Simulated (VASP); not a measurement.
# ZnAu (P6_3/mmc) in VASP: notebook

ZnAu is run at these levels: PBE; tasks: single point.

All numbers are computed with VASP 6.6.1; they aren't measurements. Logs are shortened: lines on timing, memory, paths and dates and some standing lists are left out, and cuts for length are marked.

## (1) The cell of the first run

It takes space group P6_3/mmc (No. 194, hexagonal). Conventional cell: a = 4.506 Å, b = 4.506 Å, c = 5.147 Å, α = 90.00°, β = 90.00°, γ = 120.00°. Zn (site symmetry -6m2) has 5 Au at 2.57 to 2.60 Å within 3.4 Å. Au (site symmetry -6m2) has 5 Zn at 2.57 to 2.60 Å within 3.4 Å.

## (2) Single point, PBE

Contents of INCAR:

```
PREC     = Accurate       # precision mode
ENCUT    = 520            # plane-wave cutoff, eV
EDIFF    = 1E-6           # SCF threshold, eV
ISMEAR   = 0              # smearing method
SIGMA    = 0.1            # smearing width, eV
LREAL    = F              # projectors in reciprocal space
LASPH    = T              # aspherical terms in the spheres
NELM     = 100            # most SCF steps
ALGO     = Fast           # electronic algorithm
ISIF     = 2              # what is computed and relaxed
LWAVE    = F              # write WAVECAR
LCHARG   = F              # write CHGCAR
GGA      = PE             # functional
NBANDS   = 31             # bands
```

Contents of KPOINTS:

```
regular mesh
0
Gamma
  12 12 10
```

Contents of POSCAR:

```
ZnAu
1.0
    4.5058345070      0.0000000000      0.0000000000
   -2.2529172535      3.9021671483      0.0000000000
    0.0000000000      0.0000000000      5.1470018460
Zn Au
2 2
Direct
    0.3333333333      0.6666666667      0.7500000000
    0.6666666667      0.3333333333      0.2500000000
    0.3333333333      0.6666666667      0.2500000000
    0.6666666667      0.3333333333      0.7500000000
```

Potentials or basis: VASP PAW PBE potentials, release 64 (Zn, Au).

Run with:

```console
cat potpaw_PBE.64/Zn/POTCAR potpaw_PBE.64/Au/POTCAR > POTCAR
mpirun -np 1 vasp_std > vasp.out
```

OUTCAR:

```text
PREC = Accurate
   ENCUT = 520
   EDIFF = 1E-6
   ISMEAR = 0
   LREAL = F
   LASPH = T
   NELM = 100
   ISIF = 2
   GGA = PE

 ion  position               nearest neighbor table
   1  0.333  0.667  0.750-   3 2.57   3 2.57   4 2.60   4 2.60   4 2.60
   2  0.667  0.333  0.250-   4 2.57   4 2.57   3 2.60   3 2.60   3 2.60
   3  0.333  0.667  0.250-   1 2.57   1 2.57   2 2.60   2 2.60   2 2.60
   4  0.667  0.333  0.750-   2 2.57   2 2.57   1 2.60   1 2.60   1 2.60

  LATTYP: Found a hexagonal cell.
 ALAT       =     4.5058345070
 C/A-ratio  =     1.1422971345

  Lattice vectors:

 A1 = (   4.5058345070,   0.0000000000,   0.0000000000)
 A2 = (  -2.2529172535,   3.9021671483,   0.0000000000)
 A3 = (   0.0000000000,   0.0000000000,   5.1470018460)

Analysis of symmetry for initial positions (statically):
=====================================================================
 Subroutine PRICEL returns:
 Original cell was already a primitive cell.

 Routine SETGRP: Setting up the symmetry group for a
 hexagonal supercell.

 Subroutine GETGRP returns: Found 24 space group operations
 (whereof 12 operations were pure point group operations)
 out of a pool of 24 trial point group operations.

The static configuration has the point symmetry D_3d.
 The point group associated with its full space group is D_6h.

Analysis of symmetry for dynamics (positions and initial velocities):
=====================================================================
 Subroutine PRICEL returns:
 Original cell was already a primitive cell.

 Routine SETGRP: Setting up the symmetry group for a
 hexagonal supercell.

 Subroutine GETGRP returns: Found 24 space group operations
 (whereof 12 operations were pure point group operations)
 out of a pool of 24 trial point group operations.

The dynamic configuration has the point symmetry D_3d.
 The point group associated with its full space group is D_6h.

 Subroutine INISYM returns: Found 24 space group operations
 (whereof 12 operations are pure point group operations),
 and found     1 'primitive' translations

----------------------------------------------------------------------------------------

                                     Primitive cell

  volume of cell :      90.4973
[... 90 lines left out ...]
   LASPH  =      T    aspherical Exc in radial PAW
   ENCUT  =  520.0 eV  38.22 Ry    6.18 a.u.   8.38  8.38  9.57*2*pi/ulx,y,z
   NELM   =    100;   NELMIN=  2; NELMDL= -5     # of ELM steps
   EDIFF  = 0.1E-05   stopping-criterion for ELM
   LREAL  =      F    real-space projection
   EDIFFG = 0.1E-04   stopping-criterion for IOM
   NSW    =      0    number of steps for IOM
   IBRION =     -1    ionic relax: 0-MD 1-quasi-New 2-CG
   NFREE  =      0    steps in history (QN), initial steepest desc. (CG)
   ISIF   =      2    stress and relaxation
   ISYM   =      2    0-nonsym 1-usesym 2-fastsym
   POTIM  = 0.5000    time-step for ionic-motion
   TEBEG  =    0.0;   TEEND  =   0.0 temperature during run
   PSTRESS=    0.0 pullay stress
   NELECT =      46.0000    total number of electrons
   NUPDOWN=      -1.0000    fix difference up-down
   EMIN   =  10.00;   EMAX   =-10.00  energy-range for DOS
   EFERMI =   0.00;   METHOD = LEGACY
   ISMEAR =     0;   SIGMA  =   0.10  broadening in eV -4-tet -1-fermi 0-gaus
   EFERMI_NEDOS =   21; number of points for ismear=-14 and -15
   IALGO  =     68    algorithm
   IMIX   =      4    mixing-type and parameters
     AMIX     =   0.40;   BMIX     =  1.00
     AMIX_MAG =   1.60;   BMIX_MAG =  1.00
  volume/ion in A,a.u.               =      22.62       152.68
  Fermi-wavevector in a.u.,A,eV,Ry     =   1.306519  2.468962 23.225024  1.706991
  Thomas-Fermi vector in A             =   2.437315
   LORBIT       =      0    0 simple, 1 ext, 2 COOP (PROOUT), +10 PAW based schemes
   GGA     = PE    functional components
   LHFCALC =     F    Hartree Fock is set to
   AEXX    =    0.0000 exact exchange contribution
   IVDW    =     0    specifies the selected vdW correction
   LEPSILON=     F    determine dielectric tensor
   LRPA    =     F    only Hartree local field effects (RPA)
 non-spin polarized calculation
 RMM-DIIS sequential band-by-band and
 Gauss-broadening in eV      SIGMA  =   0.10
  energy-cutoff  :      520.00
  volume of cell :       90.50
 maximum number of plane-waves:      2461
 NGX is ok and might be reduce to    36

 number of electron      45.9999974 magnetization

 Free energy of the ion-electron system (eV)
  ---------------------------------------------------
  ext. energy  EPLUGINS =         0.00000000
  ---------------------------------------------------
  free energy    TOTEN  =        -8.55741011 eV

  energy without entropy =       -8.55096801  energy(sigma->0) =       -8.55418906

 E-fermi :   3.1260     XC(G=0):  -9.9765

 val. band max:        3.1212932410   @ k =   0.3333   0.2500   0.3000
 cond. band min:       3.1292294022   @ k =   0.2500   0.1667   0.4000
 fundamental gap:      0.0079361612
 Fermi energy:         3.1259947911

 k-point     1 :       0.0000    0.0000    0.0000
  band No.  band energies     occupation
      1      -4.9863      2.00000
      2      -4.1731      2.00000
      3      -4.1360      2.00000
      4      -3.9936      2.00000
      5      -3.9936      2.00000
      6      -3.7528      2.00000
[... 805 lines left out ...]
     30      11.7518      0.00000
     31      12.4205      0.00000

 [... further k-points ...]

------------------------ aborting loop because EDIFF is reached ----------------------------------------

  FORCE on cell =-STRESS in cart. coord.  units (eV):
  Direction    XX          YY          ZZ          XY          YZ          ZX
  --------------------------------------------------------------------------------------
  -------------------------------------------------------------------------------------
  Total        0.0856961      0.0856961      0.1302952      0.0000000      0.0000000     -0.0000000
  in kB        1.5171764      1.5171764      2.3067665      0.0000000      0.0000000     -0.0000000
  external PRESSURE =       1.7803731 kB  Pullay stress =       0.0000000 kB

 VOLUME and BASIS-vectors are now :
 -----------------------------------------------------------------------------
  energy-cutoff  :      520.00
  volume of cell :       90.50
      direct lattice vectors                 reciprocal lattice vectors
     4.505834507  0.000000000  0.000000000     0.221934472  0.128133927  0.000000000
    -2.252917254  3.902167148  0.000000000     0.000000000  0.256267854  0.000000000
     0.000000000  0.000000000  5.147001846     0.000000000  0.000000000  0.194287865

 POSITION                                       TOTAL-FORCE (eV/Angst)
 -----------------------------------------------------------------------------------
     -0.00000      2.60144      3.86025        -0.000000      0.000000      0.000000
      2.25292      1.30072      1.28675        -0.000000     -0.000000      0.000000
     -0.00000      2.60144      1.28675        -0.000000      0.000000      0.000000
      2.25292      1.30072      3.86025         0.000000     -0.000000      0.000000
 -----------------------------------------------------------------------------------
    total drift:                               -0.000000     -0.000000      0.000000

  FREE ENERGIE OF THE ION-ELECTRON SYSTEM (eV)
  ---------------------------------------------------
  free  energy   TOTEN  =        -8.5574101141 eV

  energy  without entropy=       -8.5509680061  energy(sigma->0) =       -8.55418906
```

stdout:

```text
POSCAR found type information on POSCAR ZnAu
 POSCAR found :  2 types and       4 ions
 scaLAPACK will be used
 LDA part: xc-table for (Slater+PW92), standard interpolation
 POSCAR, INCAR and KPOINTS ok, starting setup
 FFT: planning ... GRIDC
 FFT: planning ... GRID_SOFT
 FFT: planning ... GRID
 WAVECAR not read
 entering main loop
```

Run time: 2.2 min. Hardware: 1 thread of Intel Xeon 6975P-C (Granite Rapids), shared host; peak memory 0.41 GiB.

Results:

- Free energy: -8.5574 eV
- Pressure: 0.2 GPa
- Band gap on the k mesh: zero (bands 23 and 24 overlap by 5.97 eV)

Levels at points of the mesh, in eV from the Fermi level:
| k point | band 19 | band 20 | band 21 | band 22 | band 23 | band 24 | band 25 | band 26 | band 27 | band 28 |
| --- | --- | --- | --- | --- | --- | --- | --- | --- | --- | --- |
| (0.00, 0.00, 0.00) | -3.54 | -3.54 | -3.25 | -1.01 | 0.22 | 3.06 | 3.06 | 3.79 | 6.15 | 6.77 |
| (0.50, 0.00, 0.00) | -3.67 | -3.51 | -3.42 | -3.09 | 0.66 | 1.33 | 1.65 | 2.14 | 3.38 | 4.41 |
| (0.00, 0.00, 0.50) | -3.60 | -3.60 | -3.60 | -3.60 | 4.02 | 4.02 | 4.99 | 4.99 | 4.99 | 4.99 |
| (0.50, 0.00, 0.50) | -3.59 | -3.59 | -2.73 | -2.73 | -1.80 | -1.80 | 2.88 | 2.88 | 5.17 | 5.17 |

Caveat: spin-orbit coupling is left out, which moves the levels of the heavy elements.

## (3) Single point, PBE

This run uses another cell than the first one, of 22.69 Å³/atom.

Contents of INCAR:

```
SYSTEM = ZnAu
  PREC = Accurate
  ENCUT = 520
  EDIFF = 1E-6
  ISMEAR = 0
  SIGMA = 0.1
  LREAL = .FALSE.
  LASPH = .TRUE.
  NELM = 100
  ALGO = Normal
  ISIF = 2
  LWAVE = .FALSE.
  LCHARG = .FALSE.
  GGA = PE
  NBANDS = 31
```

Contents of KPOINTS:

```
Automatic mesh
0
G
  6 6 4
  0 0 0
```

Contents of POSCAR:

```
ZnAu
1.0
    4.5194447219      0.0000000000      0.0000000000
   -2.2597223609      3.9139539402      0.0000000000
    0.0000000000      0.0000000000      5.1304160206
Zn Au
2 2
Direct
    0.3333333333      0.6666666667     -0.0589421671
    0.6666666667      0.3333333333      0.4410578329
    0.3333333333      0.6666666667      0.4410421671
    0.6666666667      0.3333333333      0.9410421671
```

Potentials or basis: VASP PAW PBE potentials, release 64 (Zn, Au).

Run with:

```console
cat potpaw_PBE.64/Zn/POTCAR potpaw_PBE.64/Au/POTCAR > POTCAR
mpirun -np 1 vasp_std > vasp.out
```

Run time: 70 s. Hardware: 1 thread of Oxide Virtual Turin-like, shared host; peak memory 0.21 GiB.

The run converged. Its results:

* Free energy: -8.5550 eV
* Pressure: 0.0 GPa
* Band gap on the k mesh: zero (bands 23 and 24 overlap by 5.90 eV)

Stress tensor (GPa, compression positive):
```
-0.08  0.00  0.00
 0.00 -0.08  0.00
 0.00  0.00  0.08
```

Levels at points of the mesh, in eV from the Fermi level:
```csv
k point,band 19,band 20,band 21,band 22,band 23,band 24,band 25,band 26,band 27,band 28
"(0.00, 0.00, 0.00)",-3.69,-3.69,-3.40,-1.13,0.12,2.87,2.87,3.58,5.96,6.58
"(0.50, 0.00, 0.00)",-3.81,-3.66,-3.57,-3.23,0.49,1.18,1.56,2.06,3.22,4.23
"(0.00, 0.00, 0.50)",-3.74,-3.74,-3.74,-3.74,3.80,3.80,4.82,4.82,4.82,4.82
"(0.50, 0.00, 0.50)",-3.73,-3.73,-2.88,-2.88,-1.94,-1.94,2.74,2.74,5.00,5.00
```

Caveat: spin-orbit coupling is left out, which moves the levels of the heavy elements.

The gap in the log of VASP goes by the Fermi energy; the results here count the filled bands.